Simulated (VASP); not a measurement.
# VN (l.b) (Fm-3m) in VASP: a series of runs, part 2 of 3

VASP 6.6.1. Earlier steps stand in the parts before.

## Step 3: Single point, LDA

This run uses another cell than the first one, of 8.26 Å³/atom, 0.973 times its volume.

INCAR

```
  ALGO = Normal
  EDIFF = 1E-6
  ENCUT = 600
  GGA = CA
  GGA_COMPAT = False
  ISIF = 2
  ISMEAR = 0
  LASPH = True
  LCHARG = False
  LREAL = False
  LWAVE = False
  NBANDS = 16
  NELM = 120
  PREC = Accurate
  SIGMA = 0.1
```

KPOINTS

```
k-points
0
Gamma
  8 8 8
```

POSCAR

```
VN
1.0
    0.0000000000      2.0214115156      2.0214115156
    2.0214115156      0.0000000000      2.0214115156
    2.0214115156      2.0214115156      0.0000000000
V N
1 1
Direct
    0.0000000000      0.0000000000      0.0000000000
    0.5000000000      0.5000000000      0.5000000000
```

Potentials or basis: VASP PAW LDA potentials, release 64 (V_sv, N).

Run with:

```bash
$ cat potpaw_LDA.64/V_sv/POTCAR potpaw_LDA.64/N/POTCAR > POTCAR
$ mpirun -np 1 vasp_std > vasp.out
```

OUTCAR:

```text
EDIFF = 1E-6
   ENCUT = 600
   GGA = CA
   ISIF = 2
   ISMEAR = 0
   LASPH = True
   LREAL = False
   NELM = 120
   PREC = Accurate

 ion  position               nearest neighbor table
   1  0.000  0.000  0.000-   2 2.02   2 2.02   2 2.02   2 2.02   2 2.02   2 2.02
   2  0.500  0.500  0.500-   1 2.02   1 2.02   1 2.02   1 2.02   1 2.02   1 2.02

  LATTYP: Found a face centered cubic cell.
 ALAT       =     4.0428230312

  Lattice vectors:

 A1 = (   0.0000000000,   2.0214115156,   2.0214115156)
 A2 = (   2.0214115156,   0.0000000000,   2.0214115156)
 A3 = (   2.0214115156,   2.0214115156,   0.0000000000)

Analysis of symmetry for initial positions (statically):
=====================================================================
 Subroutine PRICEL returns:
 Original cell was already a primitive cell.

 Routine SETGRP: Setting up the symmetry group for a
 face centered cubic supercell.

 Subroutine GETGRP returns: Found 48 space group operations
 (whereof 48 operations were pure point group operations)
 out of a pool of 48 trial point group operations.

The static configuration has the point symmetry O_h .

Analysis of symmetry for dynamics (positions and initial velocities):
=====================================================================
 Subroutine PRICEL returns:
 Original cell was already a primitive cell.

 Routine SETGRP: Setting up the symmetry group for a
 face centered cubic supercell.

 Subroutine GETGRP returns: Found 48 space group operations
 (whereof 48 operations were pure point group operations)
 out of a pool of 48 trial point group operations.

The dynamic configuration has the point symmetry O_h .

 Subroutine INISYM returns: Found 48 space group operations
 (whereof 48 operations are pure point group operations),
 and found     1 'primitive' translations

----------------------------------------------------------------------------------------

                                     Primitive cell

  volume of cell :      16.5194

  direct lattice vectors                    reciprocal lattice vectors
     0.000000000  2.021411516  2.021411516    -0.247351910  0.247351910  0.247351910
     2.021411516  0.000000000  2.021411516     0.247351910 -0.247351910  0.247351910
     2.021411516  2.021411516  0.000000000     0.247351910  0.247351910 -0.247351910

  length of vectors
     2.858707580  2.858707580  2.858707580     0.428426076  0.428426076  0.428426076

  position of ions in fractional coordinates (direct lattice)
     0.000000000  0.000000000  0.000000000
     0.500000000  0.500000000  0.500000000

  ion indices of the primitive-cell ions
   primitive index   ion index
                 1           1
                 2           2

----------------------------------------------------------------------------------------

 KPOINTS: k-points

Automatic generation of k-mesh.
 Grid dimensions read from file:
 generate k-points for:    8    8    8

 Generating k-lattice:

  Cartesian coordinates                     Fractional coordinates (reciprocal lattice)
    -0.030918989  0.030918989  0.030918989     0.125000000  0.000000000  0.000000000
     0.030918989 -0.030918989  0.030918989     0.000000000  0.125000000  0.000000000
     0.030918989  0.030918989 -0.030918989     0.000000000  0.000000000  0.125000000

  Length of vectors
     0.053553260  0.053553260  0.053553260

  Shift w.r.t. Gamma in fractional coordinates (k-lattice)
     0.000000000  0.000000000  0.000000000

 Subroutine IBZKPT returns following result:
 ===========================================

 Found     29 irreducible k-points:

 Following reciprocal coordinates:
            Coordinates               Weight
  0.000000  0.000000  0.000000      1.000000
  0.125000  0.000000  0.000000      8.000000
  0.250000  0.000000  0.000000      8.000000
  0.375000  0.000000  0.000000      8.000000
  0.500000  0.000000  0.000000      4.000000
  0.125000  0.125000  0.000000      6.000000
[... 16 lines left out ...]
  0.500000  0.250000  0.125000     48.000000
 -0.375000  0.250000  0.125000     24.000000
 [... further k-points ...]
   k-points           NKPTS =     29   k-points in BZ     NKDIM =     29   number of bands    NBANDS=     16
   number of dos      NEDOS =    301   number of ions     NIONS =      2
   total plane-waves  NPLWV =  13824
   dimension x,y,z NGX =    24 NGY =   24 NGZ =   24
   dimension x,y,z NGXF=    48 NGYF=   48 NGZF=   48
   ions per type =               1   1
   NGX,Y,Z   is equivalent  to a cutoff of  13.96, 13.96, 13.96 a.u.
   NGXF,Y,Z  is equivalent  to a cutoff of  27.91, 27.91, 27.91 a.u.
 SYSTEM =  unknown system
   PREC   = accura    normal or accurate (medium, high low for compatibility)
   ISTART =      0    job   : 0-new  1-cont  2-samecut
   ICHARG =      2    charge: 1-file 2-atom 10-const
   ISPIN  =      1    spin polarized calculation?
   LNONCOLLINEAR =      F non collinear calculations
   LSORBIT =      F    spin-orbit coupling
   LASPH  =      T    aspherical Exc in radial PAW
   ENCUT  =  600.0 eV  44.10 Ry    6.64 a.u.   5.71  5.71  5.71*2*pi/ulx,y,z
   NELM   =    120;   NELMIN=  2; NELMDL= -5     # of ELM steps
   EDIFF  = 0.1E-05   stopping-criterion for ELM
   LREAL  =      F    real-space projection
   EDIFFG = 0.1E-04   stopping-criterion for IOM
   NSW    =      0    number of steps for IOM
   IBRION =     -1    ionic relax: 0-MD 1-quasi-New 2-CG
   NFREE  =      0    steps in history (QN), initial steepest desc. (CG)
   ISIF   =      2    stress and relaxation
   ISYM   =      2    0-nonsym 1-usesym 2-fastsym
   POTIM  = 0.5000    time-step for ionic-motion
   TEBEG  =    0.0;   TEEND  =   0.0 temperature during run
   PSTRESS=    0.0 pullay stress
   NELECT =      18.0000    total number of electrons
   NUPDOWN=      -1.0000    fix difference up-down
   EMIN   =  10.00;   EMAX   =-10.00  energy-range for DOS
   EFERMI =   0.00;   METHOD = LEGACY
   ISMEAR =     0;   SIGMA  =   0.10  broadening in eV -4-tet -1-fermi 0-gaus
   EFERMI_NEDOS =   21; number of points for ismear=-14 and -15
   IALGO  =     38    algorithm
   IMIX   =      4    mixing-type and parameters
     AMIX     =   0.40;   BMIX     =  1.00
     AMIX_MAG =   1.60;   BMIX_MAG =  1.00
  volume/ion in A,a.u.               =       8.26        55.74
  Fermi-wavevector in a.u.,A,eV,Ry     =   1.684616  3.183463 38.612398  2.837931
  Thomas-Fermi vector in A             =   2.767607
   LORBIT       =      0    0 simple, 1 ext, 2 COOP (PROOUT), +10 PAW based schemes
   GGA     = CA    functional components
   LHFCALC =     F    Hartree Fock is set to
   AEXX    =    0.0000 exact exchange contribution
   IVDW    =     0    specifies the selected vdW correction
   LEPSILON=     F    determine dielectric tensor
   LRPA    =     F    only Hartree local field effects (RPA)
 non-spin polarized calculation
 Gauss-broadening in eV      SIGMA  =   0.10
  energy-cutoff  :      600.00
  volume of cell :       16.52
 maximum number of plane-waves:       568
   NGX = 11   NGY = 11   NGZ = 11

 number of electron      18.0000000 magnetization

 Free energy of the ion-electron system (eV)
  ---------------------------------------------------
  ext. energy  EPLUGINS =         0.00000000
  ---------------------------------------------------
  free energy    TOTEN  =       -21.52592209 eV

  energy without entropy =      -21.51376566  energy(sigma->0) =      -21.51984388

 E-fermi :  12.6823     XC(G=0): -14.2982

 val. band max:       12.6531520368   @ k =   0.2500   0.0000   0.0000
 cond. band min:      12.7004798039   @ k =  -0.3750   0.2500   0.0000
 fundamental gap:      0.0473277672
 Fermi energy:        12.6822578229

 k-point     1 :       0.0000    0.0000    0.0000
  band No.  band energies     occupation
      1     -52.0274      2.00000
      2     -26.0422      2.00000
      3     -26.0422      2.00000
      4     -26.0422      2.00000
      5      -5.5493      2.00000
      6      10.3127      2.00000
[... 8 lines left out ...]
     15      26.7682      0.00000
     16      33.2572      0.00000

 k-point     2 :       0.1250    0.0000    0.0000
  band No.  band energies     occupation
      1     -52.0126      2.00000
      2     -26.1386      2.00000
      3     -26.0507      2.00000
      4     -26.0507      2.00000
      5      -5.2004      2.00000
      6       8.6049      2.00000
[... 8 lines left out ...]
     15      26.7185      0.00000
     16      32.7897      0.00000
[... 387 lines left out ...]
      5      -3.1263      2.00000
      6       4.6274      2.00000
[... 8 lines left out ...]
     15      25.8333      0.00000
     16      27.3561      0.00000

 k-point    24 :      -0.3750    0.2500    0.1250
  band No.  band energies     occupation
      1     -51.9094      2.00000
      2     -26.5751      2.00000
      3     -26.2597      2.00000
      4     -26.1535      2.00000
      5      -2.8160      2.00000
      6       4.3347      2.00000
[... 8 lines left out ...]
     15      26.1558      0.00000
     16      27.1667      0.00000

 [... further k-points ...]
[... 5 lines left out ...]
  --------------------------------------------------------------------------------------
  -------------------------------------------------------------------------------------
  Total        0.1119245      0.1119245      0.1119245      0.0000000      0.0000000      0.0000000
  in kB       10.8552975     10.8552975     10.8552975      0.0000000      0.0000000      0.0000000
  external PRESSURE =      10.8552975 kB  Pullay stress =       0.0000000 kB

 VOLUME and BASIS-vectors are now :
 -----------------------------------------------------------------------------
  energy-cutoff  :      600.00
  volume of cell :       16.52
      direct lattice vectors                 reciprocal lattice vectors
     0.000000000  2.021411516  2.021411516    -0.247351910  0.247351910  0.247351910
     2.021411516  0.000000000  2.021411516     0.247351910 -0.247351910  0.247351910
     2.021411516  2.021411516  0.000000000     0.247351910  0.247351910 -0.247351910

 POSITION                                       TOTAL-FORCE (eV/Angst)
 -----------------------------------------------------------------------------------
      0.00000      0.00000      0.00000         0.000000      0.000000      0.000000
      2.02141      2.02141      2.02141        -0.000000     -0.000000     -0.000000
 -----------------------------------------------------------------------------------
    total drift:                                0.000000     -0.000000     -0.000000

  FREE ENERGIE OF THE ION-ELECTRON SYSTEM (eV)
  ---------------------------------------------------
  free  energy   TOTEN  =       -21.5259220913 eV

  energy  without entropy=      -21.5137656635  energy(sigma->0) =      -21.51984388
```

OSZICAR:

```text
N       E                     dE             d eps       ncg     rms          rms(c)
DAV:   1     0.145212628029E+03    0.14521E+03   -0.10480E+04   928   0.143E+03
DAV:   2    -0.222894514062E+02   -0.16750E+03   -0.16111E+03  1008   0.384E+02
DAV:   3    -0.267314396008E+02   -0.44420E+01   -0.44123E+01  1064   0.667E+01
DAV:   4    -0.267519014916E+02   -0.20462E-01   -0.20461E-01  1056   0.510E+00
DAV:   5    -0.267520463046E+02   -0.14481E-03   -0.14481E-03  1056   0.423E-01    0.330E+01
DAV:   6    -0.225982524778E+02    0.41538E+01   -0.21161E+01  1184   0.604E+01    0.941E+00
DAV:   7    -0.216751633105E+02    0.92309E+00   -0.57565E+00  1104   0.285E+01    0.104E+01
DAV:   8    -0.215833528514E+02    0.91810E-01   -0.81963E-01   944   0.120E+01    0.249E+00
DAV:   9    -0.215260828509E+02    0.57270E-01   -0.13407E-01  1008   0.505E+00    0.264E-01
DAV:  10    -0.215261967243E+02   -0.11387E-03   -0.62760E-03   960   0.788E-01    0.318E-01
DAV:  11    -0.215259246759E+02    0.27205E-03   -0.66359E-04   944   0.321E-01    0.931E-02
DAV:  12    -0.215259233907E+02    0.12853E-05   -0.36485E-05   984   0.591E-02    0.974E-03
DAV:  13    -0.215259221180E+02    0.12726E-05   -0.32541E-06   960   0.216E-02    0.263E-03
DAV:  14    -0.215259220913E+02    0.26731E-07   -0.17751E-07   472   0.350E-03
   1 F= -.21525922E+02 E0= -.21519844E+02  d E =-.121564E-01
```

Wall time 3.7 s (1 thread of Intel Xeon 6975P-C (Granite Rapids), shared host); peak memory 0.13 GiB.

What came out:

```
Free energy            : -21.5259 eV
Pressure               : 1.1 GPa
Band gap on the k mesh : zero (band 9 reaches 13.29 eV, above the bottom of band 10 at 10.93 eV)
```

Levels at points of the mesh, in eV from the Fermi level:
```tsv
k point	band 5	band 6	band 7	band 8	band 9	band 10	band 11	band 12	band 13	band 14
(0.00, 0.00, 0.00)	-18.23	-2.37	-2.37	-2.37	-1.75	-1.75	-1.75	-0.61	-0.61	6.76
(0.50, 0.00, 0.00)	-15.16	-9.40	-6.54	-6.54	0.61	0.61	1.58	5.34	5.34	6.46
(0.50, 0.50, 0.00)	-16.37	-6.90	-4.25	-3.82	-3.82	0.47	1.30	1.30	3.04	11.03
```

Caveat: the run has no spin polarisation.

## Step 4: Relaxation of cell and atoms, LDA

INCAR

```
SYSTEM = VN
PREC     = Accurate       ! precision mode
ENCUT    = 600            ! plane-wave cutoff, eV
EDIFF    = 1E-7           ! SCF threshold, eV
ISMEAR   = 0              ! smearing method
SIGMA    = 0.1            ! smearing width, eV
LREAL    = .FALSE.        ! projectors in reciprocal space
LASPH    = .TRUE.         ! aspherical terms in the spheres
NELM     = 120            ! most SCF steps
ALGO     = Normal         ! electronic algorithm
ISIF     = 3              ! what is computed and relaxed
LWAVE    = .FALSE.        ! write WAVECAR
LCHARG   = .FALSE.        ! write CHGCAR
GGA      = CA             ! functional
IBRION   = 2              ! ionic algorithm
NSW      = 100            ! ionic steps
EDIFFG   = -0.05          ! ionic threshold
GGA_COMPAT= .FALSE.      
NELMIN   = 4
```

KPOINTS

```
regular mesh
0
G
  8 8 8
  0 0 0
```

POSCAR

```
VN
1.0
    0.0000000000      2.0400000000      2.0400000000
    2.0400000000      0.0000000000      2.0400000000
    2.0400000000      2.0400000000      0.0000000000
V N
1 1
Direct
    0.0000000000      0.0000000000      0.0000000000
    0.5000000000      0.5000000000      0.5000000000
```

Run with:

```bash
$ cat potpaw_LDA.64/V_sv/POTCAR potpaw_LDA.64/N/POTCAR > POTCAR
$ mpirun -np 1 vasp_std > vasp.out
```

Run time: 7.2 s. Hardware: 1 thread of Intel Xeon 6975P-C (Granite Rapids), shared host; peak memory 0.13 GiB.

It converged, with:

```
Free energy                            : -21.5268 eV
Relaxed volume                         : 8.29 Å³/atom
Relaxed cell                           : a = 2.862 Å, b = 2.862 Å, c = 2.862 Å, α = 60.00°, β = 60.00°, γ = 60.00°
Space group after relaxing (to 0.05 Å) : Fm-3m (No. 225)
Energy gained by relaxing              : 5.5 meV/atom
Ionic steps                            : 3
Pressure after relaxing                : -0.1 GPa
```

The path:
```tsv
step	energy change (eV)	largest force (eV/Å)	pressure (GPa)	volume (Å³)
1	0.0000	0.0000	-8.49	16.98
2	0.0223	0.0000	16.50	15.90
3	-0.0111	0.0000	-0.12	16.57
```

Final structure:
```
V N
1.0
     0.00000    2.02365    2.02365
     2.02365    0.00000    2.02365
     2.02365    2.02365    0.00000
V N
1 1
Direct
  0.00000 0.00000 0.00000
  0.50000 0.50000 0.50000
```

Levels at points of the mesh, in eV from the Fermi level:
| k point | band 6 | band 7 | band 8 | band 9 | band 10 | band 11 | band 12 | band 13 |
| --- | --- | --- | --- | --- | --- | --- | --- | --- |
| (0.00, 0.00, 0.00) | -2.36 | -2.36 | -2.36 | -1.74 | -1.74 | -1.74 | -0.61 | -0.61 |
| (0.50, 0.00, 0.00) | -9.37 | -6.51 | -6.51 | 0.60 | 0.60 | 1.57 | 5.32 | 5.32 |
| (0.50, 0.50, 0.00) | -6.89 | -4.23 | -3.81 | -3.81 | 0.46 | 1.29 | 1.29 | 3.02 |

Caveat: the bands computed are all filled at some k points, so no gap is given; the run has no spin polarisation.

## Step 5: Single point, LDA

This run uses another cell than the first one, of 8.26 Å³/atom, 0.973 times its volume.

INCAR

```
SYSTEM = VN
PREC = Accurate
ENCUT = 600
EDIFF = 1E-6
ISMEAR = 0
SIGMA = 0.1
LREAL = .FALSE.
LASPH = .TRUE.
NELM = 120
ALGO = Normal
ISIF = 2
LWAVE = .FALSE.
LCHARG = .TRUE.
GGA = CA
LELF = .TRUE.
LVHAR = .TRUE.
NBANDS = 16
GGA_COMPAT = .FALSE.
```

KPOINTS

```
regular mesh
0
G
  18 18 18
  0 0 0
```

POSCAR

```
VN
1.0
    0.0000000000      2.0212573412      2.0212573412
    2.0212573412      0.0000000000      2.0212573412
    2.0212573412      2.0212573412      0.0000000000
V N
1 1
Direct
    0.0000000000      0.0000000000      0.0000000000
    0.5000000000      0.5000000000      0.5000000000
```

Run with:

```bash
$ cat potpaw_LDA.64/V_sv/POTCAR potpaw_LDA.64/N/POTCAR > POTCAR
$ mpirun -np 1 vasp_std > vasp.out
```

It took 20 s on 1 thread of Intel Xeon 6975P-C (Granite Rapids), shared host; peak memory 0.18 GiB.

The run converged. Its results:

| Item | Value |
| --- | --- |
| Free energy | -21.5283 eV |
| Pressure | 1.1 GPa |
| Band gap on the k mesh | zero (band 9 reaches 13.29 eV, above the bottom of band 10 at 10.94 eV) |

Levels at points of the mesh, in eV from the Fermi level:
```
           k point  band 6  band 7  band 8  band 9  band 10  band 11  band 12  band 13
(0.00, 0.00, 0.00)   -2.31   -2.31   -2.31   -1.69    -1.69    -1.69    -0.55    -0.55
(0.50, 0.00, 0.00)   -9.34   -6.48   -6.48    0.67     0.67     1.64     5.40     5.40
(0.50, 0.50, 0.00)   -6.85   -4.19   -3.77   -3.77     0.52     1.36     1.36     3.10
```

Caveat: the run has no spin polarisation.

(Part 2 of 3 ends here.)
